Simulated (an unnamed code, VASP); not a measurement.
PtS2 in VASP and in the unnamed code

```xyz
6
Lattice="3.5432 0.0000 0.0000 -1.7716 3.0685 0.0000 0.0000 0.0000 10.0776" Properties=species:S:1:pos:R:3 pbc="T T T"
Pt    0.0000    0.0000    0.0000
Pt    0.0000    0.0000    5.0388
S     0.0000    2.0457    1.2597
S     1.7716    1.0228    3.7791
S     0.0000    2.0457    6.2985
S     1.7716    1.0228    8.8179
```

Alike in both runs: task single point; functional PBEsol; k mesh 7 × 7 × 3; occupations gaussian, width 0.05 eV; collinear spin; Hubbard terms Pt d U = 2.0 eV.

|  | VASP | unnamed code |
| --- | --- | --- |
| version | VASP 6.6.1 | unnamed code |
| potentials or method | VASP PAW PBE potentials, release 64 (Pt, S) | scalar-relativistic, plane waves, PAW |
| plane-wave cutoff (eV) | 520 | 420 |
| valence electrons in the cell | 44 | 60 |

```tsv
	VASP	unnamed code	unnamed code less VASP
gap on the k mesh at the Fermi level (eV)	0.31	0.30	-0.005
least direct gap on the mesh (eV)	0.85	0.85	-0.006
pressure (GPa)	-4.3	-2.6	+1.69
rms of the force components (eV/Å)	0.314	0.235	-0.0787
```

VASP's potentials were made for PBE, not for PBEsol. The programs project onto different local orbitals, so the same U acts differently, and such runs can settle in different states. VASP's potentials hold 44 valence electrons a cell and the unnamed code's 60, so a difference there can come from the potentials and not from the codes. The unnamed code's warnings: seeded moment not kept, specified occupation not kept.

Neither program's run includes spin-orbit coupling.

Run times:

- unnamed code: 5.5 s of wall time on 4 threads of an Intel Xeon Platinum 8488C (Sapphire Rapids), started by `dft run input.yaml --threads 4 --pin off --max-ram 6144MiB --backend cpu --events-out ev --progress --plain --runs-dir out`.

Each run was timed once on a host shared with other jobs, which can slow it. A run may also have computed things that aren't shown. The unnamed code was a development build. These times show the scale of the cost.
